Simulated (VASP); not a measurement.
PbF2: single point with LDA

PbF2:

```xyz
3
Lattice="0.0000 2.9579 2.9579 2.9579 0.0000 2.9579 2.9579 2.9579 0.0000" Properties=species:S:1:pos:R:3 pbc="T T T"
Pb    0.0000    0.0000    0.0000
F     4.4369    4.4369    4.4369
F     1.4790    1.4790    1.4790
```

```
Program                : VASP 6.6.1
Task                   : single point
Functional             : LDA
Potentials or basis    : VASP PAW LDA potentials, release 64 (Pb_d, F)
Cutoff                 : 600 eV
k mesh                 : 6 × 6 × 6
Occupations            : gaussian, width 0.1 eV
Spin                   : no spin polarisation
Dipole correction      : no
Further INCAR settings : ALGO = Normal; EDIFF = 1e-06; NBANDS = 21
```

| Quantity | Value |
| --- | --- |
| Pressure | -4.2 GPa |
| Band gap on the k mesh | 4.24 eV (least direct gap 4.38 eV) |

Levels at points of the mesh, in eV from the valence-band top:
```
           k point  band 11  band 12  band 13  band 14  band 15  band 16  band 17  band 18
(0.00, 0.00, 0.00)    -2.52    -2.02    -2.02    -2.02     6.60     6.60     6.60    10.29
(0.50, 0.00, 0.00)    -2.75    -2.19    -2.19    -0.01     4.84     7.54     7.54    12.85
(0.50, 0.50, 0.00)    -1.58    -1.57    -1.57    -0.14     4.24     7.78     7.78     8.55
```

It took 14 s on 1 thread of Intel Xeon 8481C, with other jobs on the host, peak memory 0.17 GiB.

Caveat: the cell stands under tension; spin-orbit coupling is left out, which moves the levels of the heavy elements. A k mesh can miss the band edges.
